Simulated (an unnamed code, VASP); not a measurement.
**Tl in VASP and in the unnamed code**

```
Tl
1.0
     0.00000    2.67768    2.67768
     2.67768    0.00000    2.67768
     2.67768    2.67768    0.00000
Tl
2
Direct
  0.87500 0.87500 0.87500
  0.12500 0.12500 0.12500
```

Change from the starting cell: volume scaled by 0.5, LAPW.

Alike in both runs: task single point; functional LDA; k mesh 10 × 10 × 10; occupations fermi-dirac, width 0.1 eV; no spin polarisation.

|  | VASP | unnamed code |
| --- | --- | --- |
| version | VASP 6.6.1 | unnamed code |
| potentials or method | VASP PAW LDA potentials, release 64 (Tl_d), cutoff 520 eV | all-electron LAPW, scalar-relativistic |

The unnamed code gave:

```
pressure (GPa) : 111.4
```

Estimate VASP's values.

pressure (GPa): 113.0.

LDA's correlation is that of Perdew and Zunger in VASP and of Perdew and Wang (1992) in the unnamed code. Both programs put the cell under a high pressure, so it lies far from rest at this level. The unnamed code ran all-electron here, and VASP with PAW potentials.

Neither program's run includes spin-orbit coupling. Noted on VASP's run: the cell as given lies far from equilibrium.

Time and hardware:

- unnamed code: 34 s of wall time on 1 thread of an Arm Neoverse V2, started by `dft run input.yaml --threads 1 --pin off --max-ram 2048MiB --backend cpu --events-out ev --progress --plain --runs-dir out`.

Each time is that of a single run on a shared host, so it is rough. A run may also have computed things that aren't shown. The unnamed code was a development build.
